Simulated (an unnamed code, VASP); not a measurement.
## One calculation of Na2ZrO2, two programs

```
Na Zr O
1.0
     1.60600    0.92722    8.90349
    -1.60600    0.92722    8.90349
     0.00000   -1.85445    8.90349
Na Zr O
2 1 2
Direct
  0.72498 0.72498 0.72498
  0.27502 0.27502 0.27502
  0.50000 0.50000 0.50000
  0.12046 0.12046 0.12046
  0.87954 0.87954 0.87954
```

Alike in both runs: task single point; functional PBE; k mesh 6 × 6 × 6; occupations gaussian, width 0.1 eV; collinear spin.

|  | VASP | unnamed code |
| --- | --- | --- |
| version | VASP 6.6.1 | unnamed code |
| potentials or method | VASP PAW PBE potentials, release 64 (Na_pv, Zr_sv, O) | scalar-relativistic, plane waves, PAW |
| plane-wave cutoff (eV) | 520 | 420 |
| valence electrons in the cell | 38 | 42 |

The unnamed code gave:

* gap on the k mesh at the Fermi level (eV): none
* pressure (GPa): 0.0
* traceless stress, the component that is largest in VASP (GPa): 0.07
* rms of the force components (eV/Å): 0.002
* net moment per atom (μB): 0.03
* size of the moment on the site where the two differ most (μB): 0.05

Question: What did VASP give for the same quantities?

Answer: gap on the k mesh at the Fermi level (eV): none; pressure (GPa): 0.1; traceless stress, the component that is largest in VASP (GPa): 0.05; rms of the force components (eV/Å): 0.010; net moment per atom (μB): 0.03; size of the moment on the site where the two differ most (μB): 0.09.

Site moments also hang on the region over which each program counts them. Atom by atom the forces differ by 0.009 eV/Å (rms over components). A gap of «none» marks a metal or a gap that the smearing closes. With one functional, cell and mesh, what is left measures potentials, basis and numerics. VASP's potentials hold 38 valence electrons a cell and the unnamed code's 42, so a difference there can come from the potentials and not from the codes.

The k mesh is coarse, so the values compare programs but aren't converged.

Time and hardware:

- unnamed code: 15 s of wall time on 1 thread of an Arm Neoverse V1, started by `dft run input.yaml --threads 1 --pin off --max-ram 2560MiB --backend cpu --events-out ev --progress --plain --runs-dir out`.

Each time is that of a single run on a host shared with other jobs, which can slow it. A time includes anything else that the run computed. The unnamed code was a development build.
